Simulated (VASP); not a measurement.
Here is a VASP 6.6.1 calculation.

Contents of INCAR:

```
SYSTEM = HCl
PREC = Accurate
ENCUT = 400
EDIFF = 1E-6
ISMEAR = -1
SIGMA = 0.001
LREAL = .FALSE.
LASPH = .TRUE.
NELM = 120
ALGO = Normal
ISIF = 2
LWAVE = .FALSE.
LCHARG = .TRUE.
GGA = PE
LELF = .TRUE.
LVHAR = .TRUE.
NBANDS = 26
GGA_COMPAT = .FALSE.
```

Contents of KPOINTS:

```
Automatic mesh
0
G
  3 3 5
  0 0 0
```

File POSCAR:

```
HCl
1.0
   -2.6918630000      2.6892000000      5.3821080000
    2.6868600000     -2.6888760000      5.3794440000
    2.6894950000      2.6891720000     -0.0011700000
H Cl
4 4
Direct
    0.9658150000      0.9977080000      0.0560410000
    0.0397540000      0.4601190000      0.4932720000
    0.4607780000      0.0144800000      0.4697820000
    0.2430670000      0.1823140000      0.9597920000
    0.4801850000      0.5283570000      0.0674910000
    0.2371990000      0.6815930000      0.3998700000
    0.7809320000      0.2580880000      0.4841180000
    0.7389600000      0.7816870000      0.8846610000
```

Potentials or basis: VASP PAW PBE potentials, release 64 (H, Cl).

The run is started by

```console
$ cat potpaw_PBE.64/H/POTCAR potpaw_PBE.64/Cl/POTCAR > POTCAR
$ mpirun -np 1 vasp_std > vasp.out
```

Estimate the pressure.

-3.9 GPa.

Predict the band gap on the k mesh.

0.30 eV.

Stress tensor (GPa, compression positive):
```
-6.11 -0.12 -0.49
-0.12  0.18 -0.33
-0.49 -0.33 -5.73
```

Caveat: the stress differs along the axes, from -6 to 0 GPa; semilocal functionals underestimate gaps, and a narrow one can read as zero; forces of over 1 eV/Å act on the atoms, so gaps and moduli don't describe the material at rest. A k mesh can miss the band edges.

Timing: the PBE single point behind this (8 atoms in its input) took 90 s (wall time) on one MPI rank of Intel Xeon (Emerald Rapids). The host was shared with other jobs.
